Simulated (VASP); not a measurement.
# TaS2 in VASP: notebook

The runs below take TaS2 through single point, with PBE+D3(BJ).

Program: VASP 6.6.1. These are calculated values, not measurements. Logs are shortened: lines on timing, memory, paths and dates and some standing lists are left out, and cuts for length are marked.

**1. The cell of the first run**

The cell holds a slab with vacuum, 3 atoms: a = 3.210 Å, b = 3.210 Å, c = 32.000 Å, α = 90.00°, β = 90.00°, γ = 120.00°.

**2. Single point, PBE+D3(BJ)**

The input, INCAR:

```
SYSTEM = TaS2
  ALGO = Normal
  DIPOL = 0.5 0.5 0.500
  EDIFF = 1E-6
  ENCUT = 400
  GGA = PE
  GGA_COMPAT = .False.
  IDIPOL = 3
  ISIF = 2
  ISMEAR = 0
  IVDW = 12
  LASPH = .True.
  LCHARG = .False.
  LDIPOL = .True.
  LREAL = .False.
  LWAVE = .False.
  NBANDS = 18
  NELM = 120
  NELMDL = -8
  PREC = Accurate
  SIGMA = 0.1
```

The input, KPOINTS:

```
k-points
0
Gamma
  15 15 1
  0 0 0
```

The input, POSCAR:

```
TaS2
1.0
    3.2100000000      0.0000000000      0.0000000000
   -1.6050000000      2.7799415462      0.0000000000
    0.0000000000      0.0000000000     32.0000000000
Ta S
1 2
Direct
    0.0000000000      0.0000000000      0.5000000000
    0.3333333333      0.6666666667      0.5482031250
    0.6666666667      0.3333333333      0.4517968750
```

Potentials or basis: VASP PAW PBE potentials, release 64 (Ta_pv, S).

Command:

```sh
$ cat potpaw_PBE.64/Ta_pv/POTCAR potpaw_PBE.64/S/POTCAR > POTCAR
$ mpirun -np 1 vasp_std > vasp.out
```

OUTCAR:

```text
SYSTEM = TaS2
   EDIFF = 1E-6
   ENCUT = 400
   GGA = PE
   ISIF = 2
   ISMEAR = 0
   IVDW = 12
   LASPH = .True.
   LREAL = .False.
   NELM = 120
   NELMDL = -8
   PREC = Accurate
 IVDW          = 12

 ion  position               nearest neighbor table
   1  0.000  0.000  0.500-   2 2.41   3 2.41   3 2.41   2 2.41   3 2.41   2 2.41
   2  0.333  0.667  0.548-   1 2.41   1 2.41   1 2.41
   3  0.667  0.333  0.452-   1 2.41   1 2.41   1 2.41

  LATTYP: Found a hexagonal cell.
 ALAT       =     3.2100000000
 C/A-ratio  =     9.9688473520

  Lattice vectors:

 A1 = (   3.2100000000,   0.0000000000,   0.0000000000)
 A2 = (  -1.6050000000,   2.7799415462,   0.0000000000)
 A3 = (   0.0000000000,   0.0000000000,  32.0000000000)

Analysis of symmetry for initial positions (statically):
=====================================================================
 Subroutine PRICEL returns:
 Original cell was already a primitive cell.

 Routine SETGRP: Setting up the symmetry group for a
 hexagonal supercell.

 Subroutine GETGRP returns: Found 12 space group operations
 (whereof 12 operations were pure point group operations)
 out of a pool of 24 trial point group operations.

The static configuration has the point symmetry D_3d.

Analysis of symmetry for dynamics (positions and initial velocities):
=====================================================================
 Subroutine PRICEL returns:
 Original cell was already a primitive cell.

 Routine SETGRP: Setting up the symmetry group for a
 hexagonal supercell.

 Subroutine GETGRP returns: Found 12 space group operations
 (whereof 12 operations were pure point group operations)
 out of a pool of 24 trial point group operations.

The dynamic configuration has the point symmetry D_3d.

 Subroutine INISYM returns: Found 12 space group operations
 (whereof 12 operations are pure point group operations),
 and found     1 'primitive' translations

----------------------------------------------------------------------------------------

                                     Primitive cell

  volume of cell :     285.5556

  direct lattice vectors                    reciprocal lattice vectors
     3.210000000  0.000000000  0.000000000     0.311526480  0.179859897  0.000000000
    -1.605000000  2.779941546  0.000000000     0.000000000  0.359719794  0.000000000
     0.000000000  0.000000000 32.000000000     0.000000000  0.000000000  0.031250000

  length of vectors
     3.210000000  3.210000000 32.000000000     0.359719794  0.359719794  0.031250000

  position of ions in fractional coordinates (direct lattice)
     0.000000000  0.000000000  0.500000000
     0.333333333  0.666666667  0.548203125
     0.666666667  0.333333333  0.451796875

  ion indices of the primitive-cell ions
   primitive index   ion index
                 1           1
                 2           2
                 3           3

----------------------------------------------------------------------------------------

 KPOINTS: k-points

Automatic generation of k-mesh.
 Grid dimensions read from file:
 generate k-points for:   15   15    1

 Generating k-lattice:

  Cartesian coordinates                     Fractional coordinates (reciprocal lattice)
     0.020768432  0.011990660  0.000000000     0.066666667  0.000000000  0.000000000
     0.000000000  0.023981320  0.000000000     0.000000000  0.066666667  0.000000000
     0.000000000  0.000000000  0.031250000     0.000000000  0.000000000  1.000000000

  Length of vectors
     0.023981320  0.023981320  0.031250000

  Shift w.r.t. Gamma in fractional coordinates (k-lattice)
     0.000000000  0.000000000  0.000000000

 Subroutine IBZKPT returns following result:
 ===========================================

 Found     27 irreducible k-points:

 Following reciprocal coordinates:
            Coordinates               Weight
  0.000000  0.000000  0.000000      1.000000
  0.066667  0.000000  0.000000      6.000000
  0.133333  0.000000  0.000000      6.000000
  0.200000  0.000000  0.000000      6.000000
  0.266667  0.000000  0.000000      6.000000
  0.333333 -0.000000  0.000000      6.000000
[... 16 lines left out ...]
  0.333333  0.200000  0.000000     12.000000
  0.400000  0.200000  0.000000      6.000000
 [... further k-points ...]
   k-points           NKPTS =     27   k-points in BZ     NKDIM =     27   number of bands    NBANDS=     18
   number of dos      NEDOS =    301   number of ions     NIONS =      3
   total plane-waves  NPLWV = 120960
   dimension x,y,z NGX =    24 NGY =   24 NGZ =  210
   dimension x,y,z NGXF=    48 NGYF=   48 NGZF=  420
   ions per type =               1   2
   NGX,Y,Z   is equivalent  to a cutoff of  12.43, 12.43, 10.91 a.u.
   NGXF,Y,Z  is equivalent  to a cutoff of  24.86, 24.86, 21.82 a.u.
 SYSTEM =  TaS2
   PREC   = accura    normal or accurate (medium, high low for compatibility)
   ISTART =      0    job   : 0-new  1-cont  2-samecut
   ICHARG =      2    charge: 1-file 2-atom 10-const
   ISPIN  =      1    spin polarized calculation?
   LNONCOLLINEAR =      F non collinear calculations
   LSORBIT =      F    spin-orbit coupling
   LASPH  =      T    aspherical Exc in radial PAW
   ENCUT  =  400.0 eV  29.40 Ry    5.42 a.u.   5.23  5.23 52.18*2*pi/ulx,y,z
   NELM   =    120;   NELMIN=  2; NELMDL= -8     # of ELM steps
   EDIFF  = 0.1E-05   stopping-criterion for ELM
   LREAL  =      F    real-space projection
   EDIFFG = 0.1E-04   stopping-criterion for IOM
   NSW    =      0    number of steps for IOM
   IBRION =     -1    ionic relax: 0-MD 1-quasi-New 2-CG
   NFREE  =      0    steps in history (QN), initial steepest desc. (CG)
   ISIF   =      2    stress and relaxation
   ISYM   =      2    0-nonsym 1-usesym 2-fastsym
   POTIM  = 0.5000    time-step for ionic-motion
   TEBEG  =    0.0;   TEEND  =   0.0 temperature during run
   PSTRESS=    0.0 pullay stress
   NELECT =      23.0000    total number of electrons
   NUPDOWN=      -1.0000    fix difference up-down
   EMIN   =  10.00;   EMAX   =-10.00  energy-range for DOS
   EFERMI =   0.00;   METHOD = LEGACY
   ISMEAR =     0;   SIGMA  =   0.10  broadening in eV -4-tet -1-fermi 0-gaus
   EFERMI_NEDOS =   21; number of points for ismear=-14 and -15
   IALGO  =     38    algorithm
   IMIX   =      4    mixing-type and parameters
     AMIX     =   0.40;   BMIX     =  1.00
     AMIX_MAG =   1.60;   BMIX_MAG =  1.00
  volume/ion in A,a.u.               =      95.19       642.34
  Fermi-wavevector in a.u.,A,eV,Ry     =   0.707002  1.336040  6.800894  0.499852
  Thomas-Fermi vector in A             =   1.792933
   LORBIT       =      0    0 simple, 1 ext, 2 COOP (PROOUT), +10 PAW based schemes
   GGA     = PE    functional components
   LHFCALC =     F    Hartree Fock is set to
   AEXX    =    0.0000 exact exchange contribution
   IVDW    =    12    specifies the selected vdW correction
   LEPSILON=     F    determine dielectric tensor
   LRPA    =     F    only Hartree local field effects (RPA)
 non-spin polarized calculation
 Gauss-broadening in eV      SIGMA  =   0.10
  energy-cutoff  :      400.00
  volume of cell :      285.56
 maximum number of plane-waves:      5215
 NGX is ok and might be reduce to    24
   NGX = 11   NGY = 11   NGZ =105

 dipolmoment           0.000000      0.000000      0.000000 electrons x Angstroem

 number of electron      23.0000006 magnetization

 dipolmoment           0.000000      0.000000     -0.000000 electrons x Angstroem

 Free energy of the ion-electron system (eV)
  ---------------------------------------------------
  ext. energy  EPLUGINS =         0.00000000
  ---------------------------------------------------
  free energy    TOTEN  =       -22.87775758 eV

  energy without entropy =      -22.87081730  energy(sigma->0) =      -22.87428744

 E-fermi :  -2.8973     XC(G=0):  -2.3859

 val. band max:       -2.9770992714   @ k =   0.3333   0.1333   0.0000
 cond. band min:      -2.8686116301   @ k =   0.1333   0.0000   0.0000
 fundamental gap:      0.1084876413
 Fermi energy:        -2.8973456001

 k-point     1 :       0.0000    0.0000    0.0000
  band No.  band energies     occupation
      1     -37.9322      2.00000
      2     -37.7908      2.00000
      3     -37.7908      2.00000
      4     -18.0556      2.00000
      5     -16.4154      2.00000
      6      -9.5871      2.00000
[... 10 lines left out ...]
     17       1.6689      0.00000
     18       1.6829      0.00000

 k-point     2 :       0.0667    0.0000    0.0000
  band No.  band energies     occupation
      1     -37.9282      2.00000
      2     -37.8112      2.00000
      3     -37.7954      2.00000
      4     -17.9755      2.00000
      5     -16.4020      2.00000
      6      -9.4914      2.00000
[... 10 lines left out ...]
     17       1.7820      0.00000
     18       1.8195      0.00000

 k-point     3 :       0.1333    0.0000    0.0000
  band No.  band energies     occupation
      1     -37.9170      2.00000
      2     -37.8685      2.00000
      3     -37.8083      2.00000
      4     -17.7435      2.00000
      5     -16.3635      2.00000
      6      -9.2163      2.00000
[... 10 lines left out ...]
     17       2.0753      0.00000
     18       2.1452      0.00000

 k-point     4 :       0.2000    0.0000    0.0000
  band No.  band energies     occupation
      1     -37.9520      2.00000
      2     -37.9000      2.00000
      3     -37.8273      2.00000
      4     -17.3860      2.00000
      5     -16.3019      2.00000
      6      -8.8197      2.00000
[... 375 lines left out ...]
      4     -16.0927      2.00000
      5     -15.9131      2.00000
      6      -8.8989      2.00000
[... 10 lines left out ...]
     17       4.0183      0.00000
     18       4.5408      0.00000

 k-point    23 :       0.3333    0.2000    0.0000
  band No.  band energies     occupation
      1     -38.1810      2.00000
      2     -37.9853      2.00000
      3     -37.8351      2.00000
      4     -16.0350      2.00000
      5     -15.6182      2.00000
      6      -9.3146      2.00000
[... 10 lines left out ...]
     17       3.9839      0.00000
     18       4.5151      0.00000

 k-point    24 :       0.4000    0.2000    0.0000
  band No.  band energies     occupation
      1     -38.1896      2.00000
      2     -37.9957      2.00000
      3     -37.8319      2.00000
      4     -16.0177      2.00000
      5     -15.5020      2.00000
      6      -9.4702      2.00000
[... 10 lines left out ...]
     17       4.1725      0.00000
     18       4.2781      0.00000

 [... further k-points ...]

------------------------ aborting loop because EDIFF is reached ----------------------------------------

 vacuum level on the upper side and lower side of the slab       (xc-potential included)        -0.006        -0.006

 Edisp (eV)   -0.93250

 E8    (eV) :    -0.4262

  FORCE on cell =-STRESS in cart. coord.  units (eV):
  Direction    XX          YY          ZZ          XY          YZ          ZX
  --------------------------------------------------------------------------------------
  -------------------------------------------------------------------------------------
  Total       4.79813     4.79813     3.12829     0.00000    -0.00000    -0.00000
  in kB      26.92106    26.92106    17.55200     0.00000    -0.00000    -0.00000
  external pressure =       23.80 kB  Pullay stress =        0.00 kB

 VOLUME and BASIS-vectors are now :
 -----------------------------------------------------------------------------
  energy-cutoff  :      400.00
  volume of cell :      285.56
      direct lattice vectors                 reciprocal lattice vectors
     3.210000000  0.000000000  0.000000000     0.311526480  0.179859897  0.000000000
    -1.605000000  2.779941546  0.000000000     0.000000000  0.359719794  0.000000000
     0.000000000  0.000000000 32.000000000     0.000000000  0.000000000  0.031250000

 POSITION                                       TOTAL-FORCE (eV/Angst)
 -----------------------------------------------------------------------------------
      0.00000      0.00000     16.00000         0.000000      0.000000      0.000000
     -0.00000      1.85329     17.54250        -0.000000      0.000000      1.022862
      1.60500      0.92665     14.45750         0.000000     -0.000000     -1.022862
 -----------------------------------------------------------------------------------
    total drift:                                0.000000      0.000000      0.000000

  FREE ENERGIE OF THE ION-ELECTRON SYSTEM (eV)
  ---------------------------------------------------
  free  energy   TOTEN  =       -23.8102616719 eV

  energy  without entropy=      -23.8033213924  energy(sigma->0) =      -23.80679153

 vacuum level on the upper side and lower side of the slab         2.092         2.092
```

It took 2.9 min on 1 thread of Intel Xeon (Emerald Rapids), shared host; peak memory 0.38 GiB.

Results:

```yaml
Free_energy: -23.8103 eV
Largest_force: 1.023 eV/Å
Band_gap_on_the_k_mesh: zero (an odd number of electrons rules out a gap without spin polarisation)
Dispersion_energy_per_atom: -0.311 eV
```

Forces on the atoms (eV/Å):
```
Ta   0.000  0.000  0.000
S    0.000  0.000  1.023
S    0.000  0.000 -1.023
```

Caveat: spin-orbit coupling is left out, which moves the levels of the heavy elements; an odd number of electrons without spin polarisation forces a metal; a magnetic or distorted state may lie lower.

**3. Single point, PBE+D3(BJ)**

The input, INCAR:

```
SYSTEM = TaS2
PREC = Accurate ; ENCUT = 400
EDIFF = 1E-6 ; ISMEAR = 0
SIGMA = 0.1 ; LREAL = .FALSE.
LASPH = .TRUE. ; NELM = 120
ALGO = Normal ; ISIF = 2
LWAVE = .FALSE. ; LCHARG = .FALSE.
LDIPOL = .TRUE. ; IDIPOL = 3
DIPOL = 0.5 0.5 0.500 ; GGA = PE
IVDW = 12 ; NBANDS = 18
GGA_COMPAT = .FALSE. ; NELMDL = -8
```

The input, KPOINTS:

```
Automatic mesh
0
G
  15 15 1
  0 0 0
```

The input, POSCAR:

```
TaS2
1.0
    3.2100000000      0.0000000000      0.0000000000
   -1.6050000000      2.7799415462      0.0000000000
    0.0000000000      0.0000000000     32.0000000000
Ta S
1 2
Direct
    0.0000000000      0.0000000000      0.5000000000
    0.3333333333      0.6666666667      0.5469375000
    0.6666666667      0.3333333333      0.4530625000
```

Potentials or basis: VASP PAW PBE potentials, release 64 (Ta_pv, S).

Command:

```sh
$ cat potpaw_PBE.64/Ta_pv/POTCAR potpaw_PBE.64/S/POTCAR > POTCAR
$ mpirun -np 1 vasp_std > vasp.out
```

Run time: 3.5 min. Hardware: 1 thread of Intel Xeon (Emerald Rapids), shared host; peak memory 0.38 GiB.

Results (log left out):

```
Free energy                : -23.6950 eV
Largest force              : 1.834 eV/Å
Band gap on the k mesh     : zero (an odd number of electrons rules out a gap without spin polarisation)
Dispersion energy per atom : -0.313 eV
```

Forces on the atoms (eV/Å):
```
Ta   0.000  0.000  0.000
S    0.000  0.000  1.834
S    0.000  0.000 -1.834
```

Levels at points of the mesh, in eV from the Fermi level:
```
           k point  band 8  band 9  band 10  band 11  band 12  band 13  band 14  band 15
(0.00, 0.00, 0.00)   -3.99   -2.87    -0.42    -0.42     0.22     0.22     0.28     4.52
```

Caveat: spin-orbit coupling is left out, which moves the levels of the heavy elements; an odd number of electrons without spin polarisation forces a metal; a magnetic or distorted state may lie lower.

(Part 1 of 2 ends here.)

The gap in the log of VASP goes by the Fermi energy; the results here count the filled bands.